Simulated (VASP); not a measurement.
The system is Cr.

```
Cr
1.0
    -2.30903    2.30903    1.25962
     2.30903   -2.30903    1.25962
     2.30903    2.30903   -1.25962
Cr
2
Direct
  0.00000 0.00000 0.00000
  0.75000 0.25000 0.50000
```

- Program: VASP 6.6.1
- Task: relaxation of cell and atoms
- Functional: PBEsol
- Potentials or basis: VASP PAW PBE potentials, release 64 (Cr_pv)
- Cutoff: 600 eV
- k mesh: 8 × 8 × 8
- Occupations: gaussian, width 0.1 eV
- Spin: no spin polarisation

At the start: pressure -22.1 GPa; volume 13.43 Å³/atom.

**Question.** Where does the relaxation end?

**Answer.** Over 4 steps the energy falls by 121.2 meV/atom and the volume is 11.86 Å³/atom (-11.7 %); space group I4_1/amd (No. 141, to 0.1 Å) before and after.

Step by step:
```tsv
step	energy change (eV)	largest force (eV/Å)	pressure (GPa)	volume (Å³)
1	0.0000	0.0000	-22.05	26.86
2	0.2151	0.0000	49.09	20.30
3	-0.2421	0.0000	-1.07	23.82
4	-0.2425	0.0000	-0.19	23.72
```

Final structure:
```yaml
crystal:
  lattice:
    - [-2.21470, 2.21470, 1.20919]
    - [2.21470, -2.21470, 1.20919]
    - [2.21470, 2.21470, -1.20919]
  atoms:
    - { symbol: Cr, position: [0.00000, 0.00000, 0.00000] }
    - { symbol: Cr, position: [0.75000, 0.25000, 0.50000] }
```

Caveat: the PAW data sets were made with another functional, which shifts forces and pressure a little; the run has no spin polarisation.

The PBEsol cell relaxation behind this (2 atoms in its input) needed 53 s of wall time on one MPI rank of Intel Xeon 6975P-C (Granite Rapids). The command was `mpirun -np 1 vasp_std > vasp.out`. The host was shared with other jobs.
